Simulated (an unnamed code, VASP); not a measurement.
# One calculation of BN, two programs

Contents of INCAR:

```
SYSTEM = BN
PREC = Accurate
ENCUT = 600
EDIFF = 1E-6
ISMEAR = 0
SIGMA = 0.05
LREAL = .FALSE.
LASPH = .TRUE.
NELM = 120
ALGO = Normal
ISIF = 2
LWAVE = .FALSE.
LCHARG = .FALSE.
GGA = PE
NBANDS = 16
GGA_COMPAT = .FALSE.
```

KPOINTS

```
Automatic mesh
0
G
  10 10 6
  0 0 0
```

POSCAR

```
BN
1.0
    0.0000000000     -1.8130010000     -1.8130010000
    0.0000000000      1.8130010000     -1.8130010000
    3.6260020000      0.0000000000      0.0000000000
B N
2 2
Direct
    0.4448428324      0.5551571676      0.5000000000
    0.0551571676     -0.0551571676      0.0000000000
   -0.0490054429      0.4509945571      0.2500000000
    0.5490054429      0.0490054429      0.7500000000
```

Input for the unnamed code:

```yaml
crystal:
  lattice:
    - [0.0, -1.813001, -1.813001]
    - [0.0, 1.813001, -1.813001]
    - [3.626002, 0.0, 0.0]
  atoms:
    - { symbol: B, position: [0.4448428324, 0.5551571676, 0.5] }
    - { symbol: B, position: [0.0551571676, -0.0551571676, 0.0] }
    - { symbol: "N", position: [-0.0490054429, 0.4509945571, 0.25] }
    - { symbol: "N", position: [0.5490054429, 0.0490054429, 0.75] }
basis:
  ecutwfc: 420
kpoints:
  mp_grid: { grid: [10, 10, 6] }
hamiltonian:
  xc: pbe
scf:
  occupations: { method: gaussian, width: 0.05 }
output:
  forces: true
  stress: true
  eigenvalues: true
  write_density: true
  write_potential: true
  elf: true
  volumetric_format: npy
```

Change from the starting cell: mode 4 (694.6 1/cm) frozen in, largest displacement -0.200 Å.

Alike in both runs: task single point; functional PBE; k mesh 10 × 10 × 6; occupations gaussian, width 0.05 eV; no spin polarisation.

|  | VASP | unnamed code |
| --- | --- | --- |
| version | VASP 6.6.1 | unnamed code |
| potentials or method | VASP PAW PBE potentials, release 64 (B, N) | scalar-relativistic, plane waves, PAW |
| plane-wave cutoff (eV) | 600 | 420 |
| valence electrons in the cell | 16 | 16 |

|  | VASP | unnamed code | unnamed code less VASP |
| --- | --- | --- | --- |
| gap on the k mesh at the Fermi level (eV) | 3.16 | 3.17 | +0.009 |
| least direct gap on the mesh (eV) | 3.70 | 3.71 | +0.004 |
| pressure (GPa) | -1.4 | -1.3 | +0.11 |
| traceless stress, the component that is largest in VASP (GPa) | 8.43 | 8.41 | -0.015 |
| rms of the force components (eV/Å) | 2.318 | 2.319 | +0.0005 |

Atom by atom the forces differ by 0.006 eV/Å (rms over components).

Time and hardware:

|  | unnamed code | VASP |
| --- | --- | --- |
| wall time | 2 s | not given |
| run on | 2 threads | 1 core |
| processor | Arm Neoverse V2 | AMD EPYC 7R13 (Zen 3) |
| launch command | `dft run input.yaml --threads 2 --pin off --max-ram 5120MiB --backend cpu --events-out ev --progress --plain --runs-dir out` | `mpirun -np 1 vasp_std > vasp.out` |

Each run was timed once on a host shared with other jobs, which can slow it. A run may also have computed things that aren't shown. The unnamed code was a development build. These times show the scale of the cost.
